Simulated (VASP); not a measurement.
# TiO2: single point with LDA

TiO2:

```
Ti O
1.0
     4.36994    0.00000    0.00000
     0.00000    4.36994    0.00000
     0.00000    0.00000    3.16165
Ti O
2 4
Direct
  0.00000 0.00000 0.00000
  0.50000 0.50000 0.50000
  0.30395 0.30395 0.00000
  0.19605 0.80395 0.50000
  0.69605 0.69605 0.00000
  0.80395 0.19605 0.50000
```

```json
{"Program": "VASP 6.6.1", "Task": "single point", "Functional": "LDA", "Potentials or basis": "VASP PAW LDA potentials, release 64 (Ti_sv, O_h)", "Cutoff": "1340 eV", "k mesh": "8 × 8 × 10", "Occupations": "gaussian, width 0.05 eV", "Spin": "no spin polarisation", "Dipole correction": "no", "Further INCAR settings": "ALGO = Normal; EDIFF = 1e-06; NBANDS = 33"}
```

```
Pressure               : -2.2 GPa
Largest force          : 0.218 eV/Å
Band gap on the k mesh : 1.87 eV
```

Forces on the atoms (eV/Å):
```
Ti   0.000  0.000  0.000
Ti   0.000  0.000  0.000
O    0.154  0.154  0.000
O   -0.154  0.154  0.000
O   -0.154 -0.154  0.000
O    0.154 -0.154  0.000
```

Stress tensor (GPa, compression positive):
```
  7.64   0.00   0.00
  0.00   7.64   0.00
  0.00   0.00 -21.86
```

Levels at points of the mesh, in eV from the valence-band top:
```tsv
k point	band 21	band 22	band 23	band 24	band 25	band 26	band 27	band 28
(0.00, 0.00, 0.00)	-0.85	-0.19	-0.19	0.00	1.87	2.30	2.30	2.33
(0.50, 0.00, 0.00)	-2.21	-2.21	-0.68	-0.68	2.62	2.62	3.08	3.08
(0.50, 0.50, 0.00)	-1.69	-1.69	-0.72	-0.72	2.04	2.04	2.35	2.35
(0.00, 0.00, 0.50)	-2.05	-2.05	-1.20	-1.20	2.46	2.46	3.34	3.34
(0.50, 0.00, 0.50)	-1.98	-1.98	-0.96	-0.96	1.98	1.98	2.59	2.59
(0.50, 0.50, 0.50)	-1.36	-1.36	-0.46	-0.46	2.55	2.55	2.79	2.79
```

Run time: 9.4 min on 1 thread of Intel(R) Xeon(R) 6975P-C (Granite Rapids) (shared host), peak memory 0.67 GiB.

Caveat: the stress differs along the axes, from -22 to 8 GPa. A k mesh can miss the band edges.
